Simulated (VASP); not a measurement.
# PtSe2 (P-3m1) in VASP: notebook

The runs below take PtSe2 through single point, with LDA.

Everything below comes from runs of VASP 6.6.1. Logs are shortened: lines on timing, memory, paths and dates and some standing lists are left out, and cuts for length are marked.

## Step 1: The cell of the first run

Symmetry: P-3m1, No. 164, trigonal system. The conventional cell has a = 4.012 Å, b = 4.012 Å, c = 4.362 Å, α = 90.00°, β = 90.00°, γ = 120.00°. Pt (site symmetry -3m) has 6 Se at 2.56 Å within 3.4 Å. Within 3.4 Å of Se (site symmetry 3m) lie 3 Pt at 2.56 Å and 6 Se at 3.18 Å.

## Step 2: Single point, LDA

INCAR reads:

```
SYSTEM = PtSe2
ALGO = Normal
EDIFF = 1E-6
ENCUT = 520
ISIF = 2
ISMEAR = -1
LASPH = .True.
LCHARG = .False.
LREAL = .False.
LWAVE = .False.
NBANDS = 18
NELM = 100
PREC = Accurate
SIGMA = 0.02
```

KPOINTS reads:

```
k-points
0
Gamma
  18 18 10
  0 0 0
```

POSCAR reads:

```
PtSe2
1.0
    4.0115580441      0.0000000000      0.0000000000
   -2.0057790221      3.4741111750      0.0000000000
    0.0000000000      0.0000000000      4.3622993604
Pt Se
1 2
Direct
    0.0000000000      0.0000000000      0.0000000000
    0.3333333333      0.6666666667      0.2500000000
    0.6666666667      0.3333333333      0.7500000000
```

Potentials or basis: VASP PAW LDA potentials, release 64 (Pt, Se).

Launch:

```
$ cat potpaw_LDA.64/Pt/POTCAR potpaw_LDA.64/Se/POTCAR > POTCAR
$ mpirun -np 1 vasp_std > vasp.out
```

OUTCAR:

```text
SYSTEM = PtSe2
   EDIFF = 1E-6
   ENCUT = 520
   ISIF = 2
   ISMEAR = -1
   LASPH = .True.
   LREAL = .False.
   NELM = 100
   PREC = Accurate

 ion  position               nearest neighbor table
   1  0.000  0.000  0.000-   2 2.56   3 2.56   3 2.56   2 2.56   3 2.56   2 2.56
   2  0.333  0.667  0.250-   1 2.56   1 2.56   1 2.56
   3  0.667  0.333  0.750-   1 2.56   1 2.56   1 2.56

  LATTYP: Found a hexagonal cell.
 ALAT       =     4.0115580441
 C/A-ratio  =     1.0874326913

  Lattice vectors:

 A1 = (   4.0115580441,   0.0000000000,   0.0000000000)
 A2 = (  -2.0057790221,   3.4741111750,   0.0000000000)
 A3 = (   0.0000000000,   0.0000000000,   4.3622993604)

Analysis of symmetry for initial positions (statically):
=====================================================================
 Subroutine PRICEL returns:
 Original cell was already a primitive cell.

 Routine SETGRP: Setting up the symmetry group for a
 hexagonal supercell.

 Subroutine GETGRP returns: Found 12 space group operations
 (whereof 12 operations were pure point group operations)
 out of a pool of 24 trial point group operations.

The static configuration has the point symmetry D_3d.

Analysis of symmetry for dynamics (positions and initial velocities):
=====================================================================
 Subroutine PRICEL returns:
 Original cell was already a primitive cell.

 Routine SETGRP: Setting up the symmetry group for a
 hexagonal supercell.

 Subroutine GETGRP returns: Found 12 space group operations
 (whereof 12 operations were pure point group operations)
 out of a pool of 24 trial point group operations.

The dynamic configuration has the point symmetry D_3d.

 Subroutine INISYM returns: Found 12 space group operations
 (whereof 12 operations are pure point group operations),
 and found     1 'primitive' translations

----------------------------------------------------------------------------------------

                                     Primitive cell

  volume of cell :      60.7956

  direct lattice vectors                    reciprocal lattice vectors
     4.011558044  0.000000000  0.000000000     0.249279704  0.143921704  0.000000000
    -2.005779022  3.474111175  0.000000000     0.000000000  0.287843408  0.000000000
     0.000000000  0.000000000  4.362299360     0.000000000  0.000000000  0.229236904

  length of vectors
     4.011558044  4.011558044  4.362299360     0.287843408  0.287843408  0.229236904

  position of ions in fractional coordinates (direct lattice)
     0.000000000  0.000000000  0.000000000
     0.333333333  0.666666667  0.250000000
     0.666666667  0.333333333  0.750000000

  ion indices of the primitive-cell ions
   primitive index   ion index
                 1           1
                 2           2
                 3           3

----------------------------------------------------------------------------------------

 KPOINTS: k-points

Automatic generation of k-mesh.
 Grid dimensions read from file:
 generate k-points for:   18   18   10

 Generating k-lattice:

  Cartesian coordinates                     Fractional coordinates (reciprocal lattice)
     0.013848872  0.007995650  0.000000000     0.055555556 -0.000000000  0.000000000
     0.000000000  0.015991300  0.000000000     0.000000000  0.055555556  0.000000000
     0.000000000  0.000000000  0.022923690     0.000000000  0.000000000  0.100000000

  Length of vectors
     0.015991300  0.015991300  0.022923690

  Shift w.r.t. Gamma in fractional coordinates (k-lattice)
     0.000000000  0.000000000  0.000000000

 Subroutine IBZKPT returns following result:
 ===========================================

 Found    330 irreducible k-points:

 Following reciprocal coordinates:
            Coordinates               Weight
  0.000000  0.000000  0.000000      1.000000
  0.055556  0.000000  0.000000      6.000000
  0.111111  0.000000  0.000000      6.000000
  0.166667  0.000000  0.000000      6.000000
  0.222222 -0.000000  0.000000      6.000000
  0.277778  0.000000  0.000000      6.000000
[... 16 lines left out ...]
  0.333333  0.111111  0.000000     12.000000
  0.388889  0.111111  0.000000     12.000000
 [... further k-points ...]
   k-points           NKPTS =    330   k-points in BZ     NKDIM =    330   number of bands    NBANDS=     18
   number of dos      NEDOS =    301   number of ions     NIONS =      3
   total plane-waves  NPLWV =  28800
   dimension x,y,z NGX =    30 NGY =   30 NGZ =   32
   dimension x,y,z NGXF=    60 NGYF=   60 NGZF=   64
   ions per type =               1   2
   NGX,Y,Z   is equivalent  to a cutoff of  12.43, 12.43, 12.20 a.u.
   NGXF,Y,Z  is equivalent  to a cutoff of  24.87, 24.87, 24.39 a.u.
 SYSTEM =  PtSe2
   PREC   = accura    normal or accurate (medium, high low for compatibility)
   ISTART =      0    job   : 0-new  1-cont  2-samecut
   ICHARG =      2    charge: 1-file 2-atom 10-const
   ISPIN  =      1    spin polarized calculation?
   LNONCOLLINEAR =      F non collinear calculations
   LSORBIT =      F    spin-orbit coupling
   LASPH  =      T    aspherical Exc in radial PAW
   ENCUT  =  520.0 eV  38.22 Ry    6.18 a.u.   7.46  7.46  8.11*2*pi/ulx,y,z
   NELM   =    100;   NELMIN=  2; NELMDL= -5     # of ELM steps
   EDIFF  = 0.1E-05   stopping-criterion for ELM
   LREAL  =      F    real-space projection
   EDIFFG = 0.1E-04   stopping-criterion for IOM
   NSW    =      0    number of steps for IOM
   IBRION =     -1    ionic relax: 0-MD 1-quasi-New 2-CG
   NFREE  =      0    steps in history (QN), initial steepest desc. (CG)
   ISIF   =      2    stress and relaxation
   ISYM   =      2    0-nonsym 1-usesym 2-fastsym
   POTIM  = 0.5000    time-step for ionic-motion
   TEBEG  =    0.0;   TEEND  =   0.0 temperature during run
   PSTRESS=    0.0 pullay stress
   NELECT =      22.0000    total number of electrons
   NUPDOWN=      -1.0000    fix difference up-down
   EMIN   =  10.00;   EMAX   =-10.00  energy-range for DOS
   EFERMI =   0.00;   METHOD = LEGACY
   ISMEAR =    -1;   SIGMA  =   0.02  broadening in eV -4-tet -1-fermi 0-gaus
   EFERMI_NEDOS =   21; number of points for ismear=-14 and -15
   IALGO  =     38    algorithm
   IMIX   =      4    mixing-type and parameters
     AMIX     =   0.40;   BMIX     =  1.00
     AMIX_MAG =   1.60;   BMIX_MAG =  1.00
[... 16 lines left out ...]

 number of electron      22.0000000 magnetization

 Free energy of the ion-electron system (eV)
  ---------------------------------------------------
  ext. energy  EPLUGINS =         0.00000000
  ---------------------------------------------------
  free energy    TOTEN  =       -16.73954163 eV

  energy without entropy =      -16.73831786  energy(sigma->0) =      -16.73892975

 E-fermi :   6.2492     XC(G=0): -10.9802

 val. band max:        6.2461316146   @ k =  -0.0556   0.3889   0.2000
 cond. band min:       6.2514546153   @ k =  -0.1667   0.5000   0.1000
 fundamental gap:      0.0053230007
 Fermi energy:         6.2491546898

 k-point     1 :       0.0000    0.0000    0.0000
  band No.  band energies     occupation
      1      -9.2590      2.00000
      2      -5.7242      2.00000
      3      -0.0834      2.00000
      4      -0.0834      2.00000
      5       0.0729      2.00000
      6       2.8584      2.00000
[... 10 lines left out ...]
     17      13.2003      0.00000
     18      16.9962      0.00000

 k-point     2 :       0.0556    0.0000    0.0000
  band No.  band energies     occupation
      1      -9.2295      2.00000
      2      -5.7593      2.00000
      3      -0.0601      2.00000
      4      -0.0266      2.00000
      5       0.1080      2.00000
      6       2.8191      2.00000
[... 10 lines left out ...]
     17      13.2835      0.00000
     18      17.0386      0.00000

 k-point     3 :       0.1111    0.0000    0.0000
  band No.  band energies     occupation
      1      -9.1420      2.00000
      2      -5.8591      2.00000
      3       0.0092      2.00000
      4       0.1232      2.00000
      5       0.2238      2.00000
      6       2.6785      2.00000
[... 10 lines left out ...]
     17      13.5217      0.00000
     18      16.3939      0.00000

 k-point     4 :       0.1667    0.0000    0.0000
  band No.  band energies     occupation
      1      -8.9999      2.00000
      2      -6.0098      2.00000
      3       0.1223      2.00000
      4       0.2993      2.00000
      5       0.4581      2.00000
      6       2.3594      2.00000
[... 10 lines left out ...]
     17      13.8757      0.00000
     18      15.8365      0.00000

 k-point     5 :       0.2222   -0.0000    0.0000
  band No.  band energies     occupation
      1      -8.8090      2.00000
      2      -6.1953      2.00000
      3       0.2756      2.00000
      4       0.4744      2.00000
      5       0.7791      2.00000
      6       1.8706      2.00000
[... 10 lines left out ...]
     17      14.2414      0.00000
     18      15.4170      0.00000

 k-point     6 :       0.2778    0.0000    0.0000
  band No.  band energies     occupation
      1      -8.5780      2.00000
      2      -6.4021      2.00000
      3       0.4627      2.00000
      4       0.5530      2.00000
      5       1.0961      2.00000
      6       1.5095      2.00000
[... 10 lines left out ...]
     17      14.3471      0.00000
     18      15.1441      0.00000

 k-point     7 :       0.3333    0.0000    0.0000
  band No.  band energies     occupation
      1      -8.3190      2.00000
      2      -6.6213      2.00000
      3       0.3109      2.00000
      4       0.6733      2.00000
      5       1.2910      2.00000
      6       1.6918      2.00000
[... 10 lines left out ...]
     17      14.1654      0.00000
     18      14.9631      0.00000

 k-point     8 :       0.3889    0.0000    0.0000
  band No.  band energies     occupation
      1      -8.0487      2.00000
      2      -6.8466      2.00000
      3      -0.0437      2.00000
      4       0.8885      2.00000
      5       1.5001      2.00000
      6       2.0803      2.00000
[... 10 lines left out ...]
     17      14.0897      0.00000
     18      14.9567      0.00000
[... 229 lines left out ...]
     17      14.2598      0.00000
     18      15.2317      0.00000

 k-point    20 :       0.1667    0.1111    0.0000
  band No.  band energies     occupation
      1      -8.7303      2.00000
      2      -6.2629      2.00000
      3       0.2522      2.00000
      4       0.7052      2.00000
      5       0.8283      2.00000
      6       1.7095      2.00000
[... 10 lines left out ...]
     17      14.6871      0.00000
     18      14.9027      0.00000

 k-point    21 :       0.2222    0.1111    0.0000
  band No.  band energies     occupation
      1      -8.5053      2.00000
      2      -6.4545      2.00000
      3       0.3567      2.00000
      4       0.7947      2.00000
      5       1.1545      2.00000
      6       1.3349      2.00000
[... 10 lines left out ...]
     17      14.3420      0.00000
     18      15.4642      0.00000

 k-point    22 :       0.2778    0.1111    0.0000
  band No.  band energies     occupation
      1      -8.2542      2.00000
      2      -6.6573      2.00000
      3       0.2407      2.00000
      4       0.7270      2.00000
      5       1.3649      2.00000
      6       1.5084      2.00000
[... 10 lines left out ...]
     17      14.1024      0.00000
     18      15.5479      0.00000

 k-point    23 :       0.3333    0.1111    0.0000
  band No.  band energies     occupation
      1      -7.9938      2.00000
      2      -6.8654      2.00000
      3      -0.0995      2.00000
      4       0.8549      2.00000
      5       1.5065      2.00000
      6       1.7310      2.00000
[... 10 lines left out ...]
     17      14.1310      0.00000
     18      15.5021      0.00000

 k-point    24 :       0.3889    0.1111    0.0000
  band No.  band energies     occupation
      1      -7.7530      2.00000
      2      -7.0657      2.00000
      3      -0.3526      2.00000
      4       1.0040      2.00000
      5       1.5416      2.00000
      6       1.8110      2.00000
[... 10 lines left out ...]
     17      14.5877      0.00000
     18      15.5372      0.00000

 [... further k-points ...]
[... 5 lines left out ...]
  --------------------------------------------------------------------------------------
  -------------------------------------------------------------------------------------
  Total       -4.3450686     -4.3450686      0.3796030      0.0000000      0.0000000     -0.0000000
  in kB     -114.5077719   -114.5077719     10.0038686      0.0000000      0.0000000     -0.0000000
  external PRESSURE =     -73.0038917 kB  Pullay stress =       0.0000000 kB

 VOLUME and BASIS-vectors are now :
 -----------------------------------------------------------------------------
  energy-cutoff  :      520.00
  volume of cell :       60.80
      direct lattice vectors                 reciprocal lattice vectors
     4.011558044  0.000000000  0.000000000     0.249279704  0.143921704  0.000000000
    -2.005779022  3.474111175  0.000000000     0.000000000  0.287843408  0.000000000
     0.000000000  0.000000000  4.362299360     0.000000000  0.000000000  0.229236904

 POSITION                                       TOTAL-FORCE (eV/Angst)
 -----------------------------------------------------------------------------------
      0.00000      0.00000      0.00000        -0.000000     -0.000000      0.000000
     -0.00000      2.31607      1.09057        -0.000000      0.000000      0.307872
      2.00578      1.15804      3.27172         0.000000      0.000000     -0.307872
 -----------------------------------------------------------------------------------
    total drift:                                0.000000      0.000000     -0.000000

  FREE ENERGIE OF THE ION-ELECTRON SYSTEM (eV)
  ---------------------------------------------------
  free  energy   TOTEN  =       -16.7395416321 eV

  energy  without entropy=      -16.7383178631  energy(sigma->0) =      -16.73892975
```

Run time: 2.5 min. Hardware: 1 thread of AMD EPYC 9R14 (Zen 4), shared host; peak memory 0.41 GiB.

What came out:

```
Free energy            : -16.7395 eV
Pressure               : -7.3 GPa
Largest force          : 0.308 eV/Å
Band gap on the k mesh : zero (bands 11 and 12 overlap by 1.13 eV)
```

Forces in eV/Å, atoms in the order of the input:
```
Pt   0.000  0.000  0.000
Se   0.000  0.000  0.308
Se   0.000  0.000 -0.308
```

Stress tensor (GPa, compression positive):
```
-11.45   0.00   0.00
  0.00 -11.45   0.00
  0.00   0.00   1.00
```

Caveat: the stress differs along the axes, from -11 to 1 GPa; spin-orbit coupling is left out, which moves the levels of the heavy elements.

## Step 3: Single point, LDA

INCAR reads:

```
PREC     = Accurate       # precision mode
ENCUT    = 520            # plane-wave cutoff, eV
EDIFF    = 1E-6           # SCF threshold, eV
ISMEAR   = -1             # smearing method
SIGMA    = 0.02           # smearing width, eV
LREAL    = False          # projectors in reciprocal space
LASPH    = True           # aspherical terms in the spheres
NELM     = 60             # most SCF steps
ALGO     = Normal         # electronic algorithm
ISIF     = 2              # what is computed and relaxed
LWAVE    = False          # write WAVECAR
LCHARG   = False          # write CHGCAR
NBANDS   = 18             # bands
```

KPOINTS reads:

```
regular mesh
0
Gamma
  18 18 10
```

POSCAR reads:

```
PtSe2
1.0
    3.4121540120      0.0000000000      0.0000000000
   -1.7060770060      2.9550120560      0.0000000000
    0.0000000000      0.0000000000      6.0295427083
Pt Se
1 2
Direct
    0.0000000000      0.0000000000      0.0000000000
    0.3333333333      0.6666666667      0.2500000000
    0.6666666667      0.3333333333      0.7500000000
```

Potentials or basis: VASP PAW LDA potentials, release 64 (Pt, Se).

Launch:

```
$ cat potpaw_LDA.64/Pt/POTCAR potpaw_LDA.64/Se/POTCAR > POTCAR
$ mpirun -np 1 vasp_std > vasp.out
```

Run time: 3.6 min. Hardware: 1 thread of AMD EPYC 9R14 (Zen 4), shared host; peak memory 0.42 GiB.

Results (log left out):

```
Free energy            : -16.5071 eV
Pressure               : 5.8 GPa
Largest force          : 0.494 eV/Å
Band gap on the k mesh : zero (bands 11 and 12 overlap by 0.04 eV)
```

Forces in eV/Å, atoms in the order of the input:
```
Pt   0.000  0.000  0.000
Se   0.000  0.000 -0.494
Se   0.000  0.000  0.494
```

Stress tensor (GPa, compression positive):
```
10.70  0.00  0.00
 0.00 10.70  0.00
 0.00  0.00 -3.90
```

Levels at points of the mesh, in eV from the Fermi level:
| k point | band 8 | band 9 | band 10 | band 11 | band 12 | band 13 | band 14 | band 15 |
| --- | --- | --- | --- | --- | --- | --- | --- | --- |
| (0.00, 0.00, 0.00) | -3.22 | -0.71 | -0.01 | -0.01 | 2.27 | 2.27 | 4.48 | 5.24 |
| (0.50, 0.00, 0.00) | -3.52 | -2.73 | -2.08 | -2.08 | 0.95 | 2.27 | 4.87 | 5.46 |
| (0.00, 0.00, 0.50) | -3.56 | -2.17 | -0.19 | -0.19 | 2.60 | 2.60 | 5.59 | 6.74 |
| (0.50, 0.00, 0.50) | -2.73 | -2.16 | -2.12 | -1.76 | 1.61 | 2.28 | 3.43 | 4.31 |

Caveat: the stress differs along the axes, from -4 to 11 GPa; spin-orbit coupling is left out, which moves the levels of the heavy elements.

## Step 4: Single point, LDA

INCAR reads:

```
PREC = Accurate
ENCUT = 520
EDIFF = 1E-6
ISMEAR = -1
SIGMA = 0.02
LREAL = False
LASPH = True
NELM = 60
ALGO = Normal
ISIF = 2
LWAVE = False
LCHARG = False
GGA = CA
NBANDS = 18
```

KPOINTS reads:

```
Automatic mesh
0
Gamma
  18 18 10
```

POSCAR reads:

```
PtSe2
1.0
    3.5044187405      0.0000000000      0.0000000000
   -1.7522093703      3.0349156548      0.0000000000
    0.0000000000      0.0000000000      5.7162292538
Pt Se
1 2
Direct
    0.0000000000      0.0000000000      0.0000000000
    0.3333333333      0.6666666667      0.2500000000
    0.6666666667      0.3333333333      0.7500000000
```

Launch:

```
$ cat potpaw_LDA.64/Pt/POTCAR potpaw_LDA.64/Se/POTCAR > POTCAR
$ mpirun -np 1 vasp_std > vasp.out
```

Wall time 3.4 min (1 thread of AMD EPYC 9R14 (Zen 4), shared host); peak memory 0.42 GiB.

Results (log left out):

```
Free energy            : -16.7681 eV
Pressure               : 4.8 GPa
Largest force          : 0.291 eV/Å
Band gap on the k mesh : 0.20 eV (least direct gap 0.53 eV)
```

Forces on the atoms (eV/Å):
```
Pt   0.000  0.000  0.000
Se   0.000  0.000 -0.291
Se   0.000  0.000  0.291
```

Stress tensor (GPa, compression positive):
```
 8.47  0.00  0.00
 0.00  8.47  0.00
 0.00  0.00 -2.53
```

Levels at points of the mesh, in eV from the valence-band top:
```
           k point  band 9  band 10  band 11  band 12  band 13  band 14
(0.00, 0.00, 0.00)   -0.18    -0.18    -0.02     2.25     2.25     4.68
(0.50, 0.00, 0.00)   -2.83    -2.33    -2.28     1.09     2.51     5.14
(0.00, 0.00, 0.50)   -1.73    -0.42    -0.42     2.72     2.72     5.37
(0.50, 0.00, 0.50)   -2.38    -1.91    -1.69     1.64     2.32     3.95
```

Caveat: the stress differs along the axes, from -3 to 8 GPa; spin-orbit coupling is left out, which moves the levels of the heavy elements.

## Step 5: Summary

| cell | gap on the mesh (eV) | pressure (GPa) | largest force (eV/Å) |
| --- | --- | --- | --- |
| a = 4.012, b = 4.012, c = 4.362 Å, angles 90.0, 90.0, 120.0°, 3 atoms | none | -7.3 | 0.31 |
| a = 3.412, b = 3.412, c = 6.030 Å, angles 90.0, 90.0, 120.0°, 3 atoms | none | 5.8 | 0.49 |
| a = 3.504, b = 3.504, c = 5.716 Å, angles 90.0, 90.0, 120.0°, 3 atoms | 0.20 | 4.8 | 0.29 |

Alike in all rows: task single point; level LDA; potentials or basis VASP PAW LDA potentials, release 64 (Pt, Se); no spin polarisation; k mesh 18 × 18 × 10; cutoff (eV) 520; smearing fermi-dirac 0.02 eV.

Caveats: spin-orbit coupling is left out, which moves the levels of the heavy elements; the stress differs along the axes, from -11 to 1 GPa (at least some runs); the stress differs along the axes, from -4 to 11 GPa (at least some runs); the stress differs along the axes, from -3 to 8 GPa (at least some runs).

Total energies depend on the potentials used, so only differences within one code and one set of settings carry meaning.

The gap in the log of VASP goes by the Fermi energy; the results here count the filled bands.